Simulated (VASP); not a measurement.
Sc3TlB: single point with LDA

The system is Sc3TlB.

```
Sc Tl B
1.0
     4.52000    0.00000    0.00000
     0.00000    4.52000    0.00000
     0.00000    0.00000    4.52000
Sc Tl B
3 1 1
Cartesian
  0.0000 2.2600 2.2600
  2.2600 0.0000 2.2600
  2.2600 2.2600 0.0000
  0.0000 0.0000 0.0000
  2.2600 2.2600 2.2600
```

```
Program                 : VASP 6.6.1
Task                    : single point
Functional              : LDA
Potentials or basis     : VASP PAW LDA potentials, release 64 (Sc_sv, Tl_d, B)
Cutoff                  : 420 eV
k mesh                  : 3 × 3 × 3
Occupations             : fermi-dirac, width 0.1 eV
Spin                    : no spin polarisation
Dipole correction       : no
k mesh for the DOS      : 5 × 5 × 5
Occupations for the DOS : tetrahedron
Further INCAR settings  : ALGO = Normal; EDIFF = 1e-06; NBANDS = 32
```

* Valence electrons inside the program's atomic spheres: Sc 9.56; Tl 11.43; B 1.94

Levels at points of the mesh, in eV from the Fermi level:
```tsv
k point	band 22	band 23	band 24	band 25	band 26	band 27	band 28	band 29
(0.00, 0.00, 0.00)	0.13	0.25	0.25	0.44	0.44	0.44	3.19	3.19
```

Wall time 34 s on 1 thread of Intel Xeon 8481C (shared host), peak memory 0.15 GiB.

Caveat: the k points lie up to 0.46 Å⁻¹ apart; spin-orbit coupling is left out, which moves the levels of the heavy elements.
